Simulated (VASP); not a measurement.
# Mn: single point with r2SCAN

Crystal: Mn.

```xyz
1
Lattice="0.0000 1.6634 1.6634 1.6634 0.0000 1.6634 1.6634 1.6634 0.0000" Properties=species:S:1:pos:R:3 pbc="T T T"
Mn    0.0000    0.0000    0.0000
```

This cell differs from its parent crystal: volume scaled by 0.88.

* Program: VASP 6.6.1
* Task: single point
* Functional: r2SCAN
* Potentials or basis: VASP PAW PBE potentials, release 64 (Mn_pv)
* Cutoff: 520 eV
* k mesh: 17 × 17 × 17
* Occupations: fermi-dirac, width 0.1 eV
* Spin: no spin polarisation
* Dipole correction: no
* Further INCAR settings: ALGO = Normal; EDIFF = 1e-07; NBANDS = 12

| Quantity | Value |
| --- | --- |
| Pressure | 52.6 GPa |

Levels at points of the mesh, in eV from the Fermi level:
```csv
k point,band 4,band 5,band 6,band 7,band 8,band 9,band 10,band 11
"(0.00, 0.00, 0.00)",-9.56,-1.56,-1.56,-1.56,0.78,0.78,22.98,28.05
```

Wall time 2.3 min on 1 thread of AMD EPYC 7R43 64-Core Processor (Zen 3), with other jobs on the host, peak memory 0.1 GiB.

Caveat: the PAW data sets were made with another functional, which shifts forces and pressure a little; the run has no spin polarisation. Spin polarisation is off, so any magnetic state and its effect on volume and gap are missing.
